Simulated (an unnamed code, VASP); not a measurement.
Sr4Nb5O14 in VASP and in the unnamed code

```
CELL_PARAMETERS angstrom
4.01838 0.00000 0.00000
0.00000 4.01838 0.00000
0.00000 0.00000 30.07353
ATOMIC_POSITIONS crystal
Nb 0.50000 0.50000 0.23679
Nb 0.50000 0.50000 0.36684
Nb 0.50000 0.50000 0.50000
Nb 0.50000 0.50000 0.63316
Nb 0.50000 0.50000 0.76321
O 0.00000 0.50000 0.23531
O 0.50000 0.00000 0.23531
O 0.50000 0.50000 0.30028
O 0.00000 0.50000 0.36712
O 0.50000 0.00000 0.36712
O 0.50000 0.50000 0.43369
O 0.00000 0.50000 0.50000
O 0.50000 0.00000 0.50000
O 0.50000 0.50000 0.56631
O 0.00000 0.50000 0.63288
O 0.50000 0.00000 0.63288
O 0.50000 0.50000 0.69972
O 0.00000 0.50000 0.76469
O 0.50000 0.00000 0.76469
Sr 0.00000 0.00000 0.29581
Sr 0.00000 0.00000 0.43249
Sr 0.00000 0.00000 0.56751
Sr 0.00000 0.00000 0.70419
```

Alike in both runs: functional PBEsol; k mesh 10 × 10 × 1; occupations methfessel-paxton of order 1, width 0.1 eV; no spin polarisation.

The unnamed code relaxed the structure, and its values are those at the end. VASP's run is a single point on that final structure, the one shown.

|  | VASP | unnamed code |
| --- | --- | --- |
| version | VASP 6.6.1 | unnamed code |
| potentials or method | VASP PAW PBE potentials, release 64 (Nb_sv, O, Sr_sv), cutoff 520 eV | scalar-relativistic, plane waves, PAW |
| valence electrons in the cell | 189 | 189 |

The unnamed code gave:

| Item | Value |
| --- | --- |
| gap on the k mesh at the Fermi level (eV) | none |
| rms of the force components (eV/Å) | 0.001 |

Q: Which values does VASP return?

A: gap on the k mesh at the Fermi level (eV): none; rms of the force components (eV/Å): 0.007.

VASP's potentials were made for PBE, not for PBEsol, and the unnamed code warns of the same on its side. A gap of «none» marks a metal or a gap that the smearing closes. The unnamed code's warnings: vacuum below fermi, xc potential rough in thin density.

How long it took:

|  | VASP | unnamed code |
| --- | --- | --- |
| wall time | not given | 5.0 min |
| run on | 1 core | 4 threads |
| processor | Intel Xeon 8259CL | AMD EPYC 7R43 (Zen 3) |
| launch command | `mpirun -np 1 vasp_std > vasp.out` | `dft run input.yaml --threads 4 --pin off --max-ram 12288MiB --backend cpu --events-out ev --progress --plain --runs-dir out` |

Each run was timed once on a host shared with other jobs, which can slow it. The unnamed code's time covers its whole relaxation, of 5 steps. The unnamed code was a development build.
